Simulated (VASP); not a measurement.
# Be2TeI in VASP: notebook

The runs below take Be2TeI through single point, with PBE.

Everything below comes from runs of VASP 6.6.1. Logs are shortened: lines on timing, memory, paths and dates and some standing lists are left out, and cuts for length are marked.

### 1 The cell of the first run

The typed cell holds 8 atoms: a = 3.976 Å, b = 7.474 Å, c = 6.881 Å, α = 89.36°, β = 90.00°, γ = 90.27°.

### 2 Single point, PBE

INCAR reads:

```
SYSTEM = Be2TeI
ALGO = Fast ; EDIFF = 1E-6
ENCUT = 520 ; GGA = PE
ISIF = 2 ; ISMEAR = 0
LASPH = .TRUE. ; LCHARG = .FALSE.
LREAL = .FALSE. ; LWAVE = .FALSE.
NBANDS = 27 ; NELM = 100
PREC = Accurate ; SIGMA = 0.2
```

KPOINTS reads:

```
k-points
0
G
  6 4 4
  0 0 0
```

POSCAR reads:

```
Be2TeI
1.0
   -1.9880704480      3.4434055510     -0.0101730990
    0.0347134113      0.0009019095      7.4743881879
    5.9594308345      3.4401963595      0.0488840757
Be Te I
4 2 2
Direct
    1.0021317820      0.0389749604      0.3318690979
    0.5020580074      0.0389887120      0.8318449548
    0.9981046420      0.7545325791      0.3343402375
    0.4981735087      0.7545473469      0.8343947710
    0.5027305541      0.1036434954      0.4976455800
    1.0026455464      0.1035953698      0.9976378882
    0.4970653724      0.6028366544      0.1694618409
   -0.0029094129      0.6028808820      0.6694722964
```

Potentials or basis: VASP PAW PBE potentials, release 64 (Be, Te, I).

On the command line:

```bash
cat potpaw_PBE.64/Be/POTCAR potpaw_PBE.64/Te/POTCAR potpaw_PBE.64/I/POTCAR > POTCAR
mpirun -np 1 vasp_std > vasp.out
```

OUTCAR:

```text
SYSTEM = Be2TeI
   EDIFF = 1E-6
   ENCUT = 520
   GGA = PE
   ISIF = 2
   ISMEAR = 0
   LASPH = .TRUE.
   LREAL = .FALSE.
   NELM = 100
   PREC = Accurate

 ion  position               nearest neighbor table
   1  0.002  0.039  0.332-   3 2.13   6 2.34   5 2.35   5 2.35
   2  0.502  0.039  0.832-   4 2.13   5 2.34   6 2.35   6 2.35
   3  0.998  0.755  0.334-   1 2.13   8 2.56   7 2.56   7 2.56
   4  0.498  0.755  0.834-   2 2.13   7 2.56   8 2.56   8 2.56
   5  0.503  0.104  0.498-   2 2.34   1 2.35   1 2.35
   6  0.003  0.104  0.998-   1 2.34   2 2.35   2 2.35
   7  0.497  0.603  0.169-   4 2.56   3 2.56   3 2.56
   8  0.997  0.603  0.669-   3 2.56   4 2.56   4 2.56

  LATTYP: Found a triclinic cell.
 ALAT       =     7.4744688519
 B/A-ratio  =     0.9206393738
 C/A-ratio  =     0.5319608657
 COS(alpha) =     0.0000831257
 COS(beta)  =     0.0047761615
 COS(gamma) =     0.0111862501

  Lattice vectors:

 A1 = (  -0.0347134113,  -0.0009019095,  -7.4743881879)
 A2 = (  -5.9594308345,  -3.4401963595,  -0.0488840757)
 A3 = (  -1.9880704480,   3.4434055510,  -0.0101730990)

Analysis of symmetry for initial positions (statically):
=====================================================================
 Subroutine PRICEL returns:
 Original cell was already a primitive cell.

 Routine SETGRP: Setting up the symmetry group for a
 triclinic supercell.

 Subroutine GETGRP returns: Found  1 space group operations
 (whereof  1 operations were pure point group operations)
 out of a pool of  2 trial point group operations.

The static configuration has the point symmetry C_1 .

Analysis of symmetry for dynamics (positions and initial velocities):
=====================================================================
 Subroutine PRICEL returns:
 Original cell was already a primitive cell.

 Routine SETGRP: Setting up the symmetry group for a
 triclinic supercell.

 Subroutine GETGRP returns: Found  1 space group operations
 (whereof  1 operations were pure point group operations)
 out of a pool of  2 trial point group operations.

The dynamic configuration has the point symmetry C_1 .

 Subroutine INISYM returns: Found  1 space group operations
 (whereof  1 operations are pure point group operations),
 and found     1 'primitive' translations

----------------------------------------------------------------------------------------

                                     Primitive cell

  volume of cell :     204.4928

  direct lattice vectors                    reciprocal lattice vectors
    -1.988070448  3.443405551 -0.010173099    -0.125741902  0.217813993  0.000557702
     0.034713411  0.000901909  7.474388188    -0.000994290 -0.000178779  0.133794854
     5.959430834  3.440196359  0.048884076     0.125859461  0.072663947 -0.000593299

  length of vectors
     3.976124921  7.474468852  6.881290323     0.251504021  0.133798668  0.145330676

  position of ions in fractional coordinates (direct lattice)
     0.002131782  0.038974960  0.331869098
     0.502058007  0.038988712  0.831844955
     0.998104642  0.754532579  0.334340238
     0.498173509  0.754547347  0.834394771
     0.502730554  0.103643495  0.497645580
     0.002645546  0.103595370  0.997637888
     0.497065372  0.602836654  0.169461841
     0.997090587  0.602880882  0.669472296

  ion indices of the primitive-cell ions
   primitive index   ion index
                 1           1
                 2           2
                 3           3
                 4           4
                 5           5
                 6           6
                 7           7
                 8           8

----------------------------------------------------------------------------------------

 KPOINTS: k-points

Automatic generation of k-mesh.
 Grid dimensions read from file:
 generate k-points for:    6    4    4

 Generating k-lattice:

  Cartesian coordinates                     Fractional coordinates (reciprocal lattice)
    -0.020956984  0.036302332  0.000092950     0.166666667 -0.000000000  0.000000000
    -0.000248572 -0.000044695  0.033448714     0.000000000  0.250000000 -0.000000000
     0.031464865  0.018165987 -0.000148325    -0.000000000  0.000000000  0.250000000

  Length of vectors
     0.041917337  0.033449667  0.036332669

  Shift w.r.t. Gamma in fractional coordinates (k-lattice)
     0.000000000  0.000000000  0.000000000

 Subroutine IBZKPT returns following result:
 ===========================================

 Found     52 irreducible k-points:

 Following reciprocal coordinates:
            Coordinates               Weight
  0.000000  0.000000  0.000000      1.000000
  0.166667 -0.000000 -0.000000      2.000000
  0.333333 -0.000000 -0.000000      2.000000
  0.500000 -0.000000 -0.000000      1.000000
  0.000000  0.250000 -0.000000      2.000000
  0.166667  0.250000 -0.000000      2.000000
[... 16 lines left out ...]
  0.333333  0.250000  0.250000      2.000000
  0.500000  0.250000  0.250000      2.000000
 [... further k-points ...]
   k-points           NKPTS =     52   k-points in BZ     NKDIM =     52   number of bands    NBANDS=     27
   number of dos      NEDOS =    301   number of ions     NIONS =      8
   total plane-waves  NPLWV =  90720
   dimension x,y,z NGX =    30 NGY =   56 NGZ =   54
   dimension x,y,z NGXF=    60 NGYF=  112 NGZF=  108
   ions per type =               4   2   2
   NGX,Y,Z   is equivalent  to a cutoff of  12.54, 12.46, 13.05 a.u.
   NGXF,Y,Z  is equivalent  to a cutoff of  25.09, 24.91, 26.09 a.u.
 SYSTEM =  Be2TeI
   PREC   = accura    normal or accurate (medium, high low for compatibility)
   ISTART =      0    job   : 0-new  1-cont  2-samecut
   ICHARG =      2    charge: 1-file 2-atom 10-const
   ISPIN  =      1    spin polarized calculation?
   LNONCOLLINEAR =      F non collinear calculations
   LSORBIT =      F    spin-orbit coupling
   LASPH  =      T    aspherical Exc in radial PAW
   ENCUT  =  520.0 eV  38.22 Ry    6.18 a.u.   7.39 13.90 12.79*2*pi/ulx,y,z
   NELM   =    100;   NELMIN=  2; NELMDL= -5     # of ELM steps
   EDIFF  = 0.1E-05   stopping-criterion for ELM
   LREAL  =      F    real-space projection
   EDIFFG = 0.1E-04   stopping-criterion for IOM
   NSW    =      0    number of steps for IOM
   IBRION =     -1    ionic relax: 0-MD 1-quasi-New 2-CG
   NFREE  =      0    steps in history (QN), initial steepest desc. (CG)
   ISIF   =      2    stress and relaxation
   ISYM   =      2    0-nonsym 1-usesym 2-fastsym
   POTIM  = 0.5000    time-step for ionic-motion
   TEBEG  =    0.0;   TEEND  =   0.0 temperature during run
   PSTRESS=    0.0 pullay stress
   NELECT =      34.0000    total number of electrons
   NUPDOWN=      -1.0000    fix difference up-down
   EMIN   =  10.00;   EMAX   =-10.00  energy-range for DOS
   EFERMI =   0.00;   METHOD = LEGACY
   ISMEAR =     0;   SIGMA  =   0.20  broadening in eV -4-tet -1-fermi 0-gaus
   EFERMI_NEDOS =   21; number of points for ismear=-14 and -15
   IALGO  =     68    algorithm
   IMIX   =      4    mixing-type and parameters
     AMIX     =   0.40;   BMIX     =  1.00
     AMIX_MAG =   1.60;   BMIX_MAG =  1.00
  volume/ion in A,a.u.               =      25.56       172.50
  Fermi-wavevector in a.u.,A,eV,Ry     =   0.900206  1.701142 11.025758  0.810370
  Thomas-Fermi vector in A             =   2.023135
   LORBIT       =      0    0 simple, 1 ext, 2 COOP (PROOUT), +10 PAW based schemes
   GGA     = PE    functional components
   LHFCALC =     F    Hartree Fock is set to
   AEXX    =    0.0000 exact exchange contribution
   IVDW    =     0    specifies the selected vdW correction
   LEPSILON=     F    determine dielectric tensor
   LRPA    =     F    only Hartree local field effects (RPA)
 non-spin polarized calculation
 RMM-DIIS sequential band-by-band and
 Gauss-broadening in eV      SIGMA  =   0.20
  energy-cutoff  :      520.00
  volume of cell :      204.49
 maximum number of plane-waves:      5534
 NGX is ok and might be reduce to    30
   NGX = 15   NGY = 27   NGZ = 25

 number of electron      33.9999998 magnetization

 Free energy of the ion-electron system (eV)
  ---------------------------------------------------
  ext. energy  EPLUGINS =         0.00000000
  ---------------------------------------------------
  free energy    TOTEN  =       -24.15107735 eV

  energy without entropy =      -24.10864289  energy(sigma->0) =      -24.12986012

 E-fermi :   4.6937     XC(G=0):  -8.4950

 val. band max:        4.6824437642   @ k =   0.1667  -0.2500   0.2500
 cond. band min:       4.7344174778   @ k =   0.3333  -0.0000   0.5000
 fundamental gap:      0.0519737136
 Fermi energy:         4.6936630905

 k-point     1 :       0.0000    0.0000    0.0000
  band No.  band energies     occupation
      1     -10.1940      2.00000
      2      -9.4825      2.00000
      3      -7.3071      2.00000
      4      -6.3276      2.00000
      5      -2.1250      2.00000
      6      -1.1169      2.00000
[... 19 lines left out ...]
     26       8.8900      0.00000
     27       8.8961      0.00000

 k-point     2 :       0.1667   -0.0000   -0.0000
  band No.  band energies     occupation
      1     -10.0763      2.00000
      2      -9.4375      2.00000
      3      -7.1565      2.00000
      4      -6.2597      2.00000
      5      -1.9747      2.00000
      6      -0.9507      2.00000
[... 19 lines left out ...]
     26       8.9032      0.00000
     27       8.9893      0.00000

 k-point     3 :       0.3333   -0.0000   -0.0000
  band No.  band energies     occupation
      1      -9.7830      2.00000
      2      -9.3834      2.00000
      3      -6.7648      2.00000
      4      -6.1757      2.00000
      5      -1.7618      2.00000
      6      -0.9961      2.00000
[... 19 lines left out ...]
     26       9.4276      0.00000
     27      10.6165      0.00000

 k-point     4 :       0.5000   -0.0000   -0.0000
  band No.  band energies     occupation
      1      -9.4907      2.00000
      2      -9.4900      2.00000
      3      -6.3415      2.00000
      4      -6.3410      2.00000
      5      -1.6929      2.00000
      6      -1.6925      2.00000
[... 19 lines left out ...]
     26       9.5908      0.00000
     27      10.1642      0.00000

 k-point     5 :       0.0000    0.2500   -0.0000
  band No.  band energies     occupation
      1     -10.1899      2.00000
      2      -9.4818      2.00000
      3      -7.3279      2.00000
      4      -6.3271      2.00000
      5      -2.1441      2.00000
      6      -0.9388      2.00000
[... 19 lines left out ...]
     26       8.9084      0.00000
     27       8.9160      0.00000

 k-point     6 :       0.1667    0.2500   -0.0000
  band No.  band energies     occupation
      1     -10.0726      2.00000
      2      -9.4369      2.00000
      3      -7.1753      2.00000
      4      -6.2586      2.00000
      5      -1.9844      2.00000
      6      -0.7691      2.00000
[... 444 lines left out ...]
      1     -10.1009      2.00000
      2      -9.6033      2.00000
      3      -7.2116      2.00000
      4      -6.5170      2.00000
      5      -1.7659      2.00000
      6      -0.7660      2.00000
[... 19 lines left out ...]
     26       9.2860      0.00000
     27       9.5381      0.00000

 k-point    22 :       0.1667    0.2500    0.2500
  band No.  band energies     occupation
      1      -9.9910      2.00000
      2      -9.5437      2.00000
      3      -7.0663      2.00000
      4      -6.4279      2.00000
      5      -1.6925      2.00000
      6      -0.6967      2.00000
[... 19 lines left out ...]
     26       8.8959      0.00000
     27       9.6524      0.00000

 k-point    23 :       0.3333    0.2500    0.2500
  band No.  band energies     occupation
      1      -9.7255      2.00000
      2      -9.4448      2.00000
      3      -6.6971      2.00000
      4      -6.2724      2.00000
      5      -1.8412      2.00000
      6      -1.3335      2.00000
[... 19 lines left out ...]
     26       9.2438      0.00000
     27       9.9750      0.00000

 k-point    24 :       0.5000    0.2500    0.2500
  band No.  band energies     occupation
      1      -9.4869      2.00000
      2      -9.4861      2.00000
      3      -6.3367      2.00000
      4      -6.3362      2.00000
      5      -1.9670      2.00000
      6      -1.9652      2.00000
[... 19 lines left out ...]
     26       8.5183      0.00000
     27      10.4894      0.00000

 [... further k-points ...]

------------------------ aborting loop because EDIFF is reached ----------------------------------------

  FORCE on cell =-STRESS in cart. coord.  units (eV):
  Direction    XX          YY          ZZ          XY          YZ          ZX
  --------------------------------------------------------------------------------------
  -------------------------------------------------------------------------------------
  Total        0.1300800      0.1466609      0.3087515      0.0037240     -0.0154505     -0.0455056
  in kB        1.0191615      1.1490711      2.4190316      0.0291774     -0.1210529     -0.3565312
  external PRESSURE =       1.5290881 kB  Pullay stress =       0.0000000 kB

 VOLUME and BASIS-vectors are now :
 -----------------------------------------------------------------------------
  energy-cutoff  :      520.00
  volume of cell :      204.49
      direct lattice vectors                 reciprocal lattice vectors
    -1.988070448  3.443405551 -0.010173099    -0.125741902  0.217813993  0.000557702
     0.034713411  0.000901909  7.474388188    -0.000994290 -0.000178779  0.133794854
     5.959430834  3.440196359  0.048884076     0.125859461  0.072663947 -0.000593299

 POSITION                                       TOTAL-FORCE (eV/Angst)
 -----------------------------------------------------------------------------------
      1.97487      1.14907      0.30752         0.000112     -0.000685      0.012569
      3.96055      4.59053      0.32697         0.000847     -0.000464      0.012493
      0.03437      4.58776      5.64586        -0.000085      0.000870     -0.004165
      4.00831      4.58658      5.67550        -0.000777      0.000301     -0.004424
      1.96982      3.44320      0.79388         0.000996     -0.002032      0.002978
      5.94369      3.44127      0.82305         0.001606     -0.000599      0.003128
      0.04262      2.29512      4.50906        -0.001355      0.001397     -0.011107
      2.02832      5.73705      4.52875        -0.001343      0.001212     -0.011471
 -----------------------------------------------------------------------------------
    total drift:                               -0.000011     -0.000026     -0.000659

  FREE ENERGIE OF THE ION-ELECTRON SYSTEM (eV)
  ---------------------------------------------------
  free  energy   TOTEN  =       -24.1510773540 eV

  energy  without entropy=      -24.1086428870  energy(sigma->0) =      -24.12986012
```

Wall time 4.8 min (1 thread of Oxide Virtual Turin-like, shared host); peak memory 0.43 GiB.

Results:

```
Free energy            : -24.1511 eV
Pressure               : 0.2 GPa
Largest force          : 0.013 eV/Å
Band gap on the k mesh : zero (bands 17 and 18 overlap by 1.40 eV)
```

Forces in eV/Å, atoms in the order of the input:
```
Be   0.000 -0.001  0.013
Be   0.001  0.000  0.012
Be   0.000  0.001 -0.004
Be  -0.001  0.000 -0.004
Te   0.001 -0.002  0.003
Te   0.002 -0.001  0.003
I   -0.001  0.001 -0.011
I   -0.001  0.001 -0.011
```

Caveat: spin-orbit coupling is left out, which moves the levels of the heavy elements.

### 3 Single point, PBE

INCAR reads:

```
SYSTEM = Be2TeI
PREC = Accurate
ENCUT = 520
EDIFF = 1E-7
ISMEAR = 0
SIGMA = 0.1
LREAL = .False.
LASPH = .True.
NELM = 60
ALGO = Fast
ISIF = 2
LWAVE = .False.
LCHARG = .True.
GGA = PE
LELF = .True.
LVHAR = .True.
NBANDS = 16
```

KPOINTS reads:

```
Automatic mesh
0
Gamma
  14 14 6
  0 0 0
```

POSCAR reads:

```
Be2TeI
1.0
    3.4421828374     -1.9873048272      0.0156498114
    3.4421828374      1.9873048272      0.0156498114
   -0.0496530706      0.0000000000      7.6226715808
Be Te I
2 1 1
Direct
    0.6642877470      0.6642877470      0.0365334869
    0.6637538030      0.6637538030      0.7572877932
    0.9977557192      0.9977557192      0.0987346749
    0.3301171964      0.3301171964      0.6074440450
```

Potentials or basis: VASP PAW PBE potentials, release 64 (Be, Te, I).

On the command line:

```bash
cat potpaw_PBE.64/Be/POTCAR potpaw_PBE.64/Te/POTCAR potpaw_PBE.64/I/POTCAR > POTCAR
mpirun -np 1 vasp_std > vasp.out
```

Run time: 11 min. Hardware: 1 thread of Oxide Virtual Turin-like, shared host; peak memory 0.66 GiB.

The run converged. Its results:

| Quantity | Value |
| --- | --- |
| Free energy | -12.0701 eV |
| Pressure | 0.1 GPa |
| Largest force | 0.008 eV/Å |
| Band gap on the k mesh | zero (an odd number of electrons rules out a gap without spin polarisation) |

Forces on the atoms (eV/Å):
```
Be   0.000  0.000 -0.006
Be   0.000  0.000  0.000
Te   0.000  0.000  0.008
I    0.000  0.000 -0.002
```

Stress tensor (GPa, compression positive):
```
0.09 0.00 0.00
0.00 0.10 0.00
0.00 0.00 0.02
```

Levels at points of the mesh, in eV from the Fermi level:
| k point | band 5 | band 6 | band 7 | band 8 | band 9 | band 10 | band 11 | band 12 |
| --- | --- | --- | --- | --- | --- | --- | --- | --- |
| (0.00, 0.00, 0.00) | -3.11 | -2.48 | -1.28 | -1.28 | 0.50 | 1.60 | 2.68 | 2.68 |
| (0.50, 0.00, 0.00) | -4.19 | -4.18 | -2.61 | -2.45 | -0.25 | 1.39 | 2.43 | 3.77 |
| (0.50, 0.50, 0.00) | -4.19 | -4.18 | -2.61 | -2.45 | -0.25 | 1.40 | 2.43 | 3.78 |
| (0.00, 0.00, 0.50) | -3.11 | -3.11 | -1.27 | -1.27 | 1.34 | 1.70 | 2.59 | 2.59 |
| (0.50, 0.00, 0.50) | -4.16 | -3.89 | -2.66 | -2.15 | -0.75 | 1.70 | 2.23 | 2.81 |
| (0.50, 0.50, 0.50) | -4.16 | -3.89 | -2.66 | -2.15 | -0.75 | 1.70 | 2.23 | 2.81 |

Caveat: spin-orbit coupling is left out, which moves the levels of the heavy elements; this functional lacks dispersion, which binds layers or chains, so the pressure and a relaxed spacing across them are unreliable; an odd number of electrons without spin polarisation forces a metal; a magnetic or distorted state may lie lower.

The gap in the log of VASP goes by the Fermi energy; the results here count the filled bands.